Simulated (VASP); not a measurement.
Set up this calculation in VASP 6.6.1, as the native input.

| Property | Result |
| --- | --- |
| Task | relaxation of the atoms |
| Functional | PBEsol |
| Potentials or basis | VASP PAW PBE potentials, release 64 (Ga_d, N) |
| Cutoff | 520 eV |
| k mesh | 8 × 8 × 8 |
| Occupations | gaussian, width 0.01 eV |
| Spin | non-collinear spin, zero start, spin-orbit coupling |
| Starting moments | [[0.0, 0.0, 0.0], [0.0, 0.0, 0.0]] μB |
| Dipole correction | no |
| Further INCAR settings | ALGO = Normal; EDIFF = 1e-06; IBRION = 2; EDIFFG = -0.002; NSW = 50 |

The structure of GaN lies in POSCAR:

```
GaN
1.0
    0.0112456683      2.2547564993      2.2547564993
    2.2547564993      0.0112456683      2.2547564993
    2.2547564993      2.2547564993      0.0112456683
Ga N
1 1
Direct
    0.0000000000      0.0000000000      0.0000000000
    0.2500000000      0.2500000000      0.2500000000
```

This cell differs from its parent crystal: equal xy, yz and zx engineering shears of +0.5 %.

These files were run (other wordings do the same):

INCAR

```
ALGO = Normal
EDIFF = 1E-6
EDIFFG = -0.002
ENCUT = 520
GGA = PS
GGA_COMPAT = F
IBRION = 2
ISIF = 2
ISMEAR = 0
KPAR = 4
LASPH = T
LCHARG = F
LORBIT = 11
LORBMOM = T
LREAL = F
LSORBIT = T
LWAVE = F
MAGMOM = 0 0 0 0 0 0
NELM = 150
NSW = 50
PREC = Accurate
SIGMA = 0.01
```

KPOINTS

```
k-points
0
Gamma
  8 8 8
```

Potentials or basis: VASP PAW PBE potentials, release 64 (Ga_d, N).

Run with:

```sh
$ cat potpaw_PBE.64/Ga_d/POTCAR potpaw_PBE.64/N/POTCAR > POTCAR
$ mpirun -np 4 vasp_ncl > vasp.out
```

Results of the run:

- Energy gained by relaxing: 0.1 meV/atom
- Ionic steps: 3
- Pressure after relaxing: -0.3 GPa
- Net moment: 0.00 μB per cell
- Valence electrons inside the program's atomic spheres: Ga 11.89; N 3.73

Caveat: the cell differs from its parent crystal (equal xy, yz and zx engineering shears of +0.5 %); the PAW data sets were made with another functional, which shifts forces and pressure a little.

It took 100 s on 4 MPI ranks on Oxide Virtual Turin-like Processor, on a shared host, peak memory 0.25 GiB a rank.
